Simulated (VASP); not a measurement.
Here is a VASP 6.6.1 calculation.

INCAR

```
SYSTEM = Zr2Ti3Ge3O8
PREC = Accurate
ENCUT = 520
EDIFF = 1E-7
ISMEAR = 0
SIGMA = 0.1
LREAL = Auto
LASPH = .True.
NELM = 60
ALGO = Normal
ISIF = 2
LWAVE = .False.
LCHARG = .True.
GGA = PE
LELF = .True.
LVHAR = .True.
ISYM = 0
NBANDS = 89
```

Contents of KPOINTS:

```
Automatic mesh
0
Gamma
  2 2 2
  0.5 0.5 0.5
```

The input POSCAR:

```
Zr2Ti3Ge3O8
1.0
   -0.1373553070      0.2444343259     -6.0762847349
    3.6999367608      5.4350986453     -0.1765539276
    3.5661451962     -5.3578540491      0.3461283807
O Ti Ge Zr
8 3 3 2
Direct
    0.5298185793      0.2156854604      0.3457268037
    0.7266014536      0.2267600260      0.8837058780
    0.7104837170      0.6068787324      0.2988071374
    0.4838870925      0.5798375107      0.9337951817
    0.1674550417      0.2953484198      0.6195763315
    0.1825108203      0.4036206249      0.1380606778
    0.0592976904      0.8243162776      0.6306934452
    0.2211071501      0.8386471203      0.2586447998
    0.0181531033      0.6641035200      0.3277315936
    0.4704435353      0.3191352239      0.6633183075
    0.5065413790      0.3611344277      0.1210468109
   -0.0271347818     -0.0131851199      0.1698207666
    0.7912175516      0.6567036418      0.7956943347
    0.5239005251      0.9611117755      0.7685995892
    1.0641007780      0.1617375392      0.8209311553
    0.5442866868      0.8694610469      0.2167224145
```

Potentials or basis: VASP PAW PBE potentials, release 64 (O, Ti_sv, Ge_d, Zr_sv).

The run is started by

```sh
$ cat potpaw_PBE.64/O/POTCAR potpaw_PBE.64/Ti_sv/POTCAR potpaw_PBE.64/Ge_d/POTCAR potpaw_PBE.64/Zr_sv/POTCAR > POTCAR
$ mpirun -np 1 vasp_std > vasp.out
```

Question: Predict the pressure.

Answer: 0.3 GPa.

Question: Estimate the band gap on the k mesh.

Answer: 0.26 eV.

Stress tensor (GPa, compression positive):
```
 0.30 -0.05  0.00
-0.05  0.25 -0.15
 0.00 -0.15  0.42
```

Caveat: a shifted mesh leaves out Γ, where band edges can lie. A k mesh can miss the band edges.

Run time: the PBE single point behind this (16 atoms in its input) took 7 min on one MPI rank of Intel Xeon 8259CL. The host was shared with other jobs, which can slow a run.
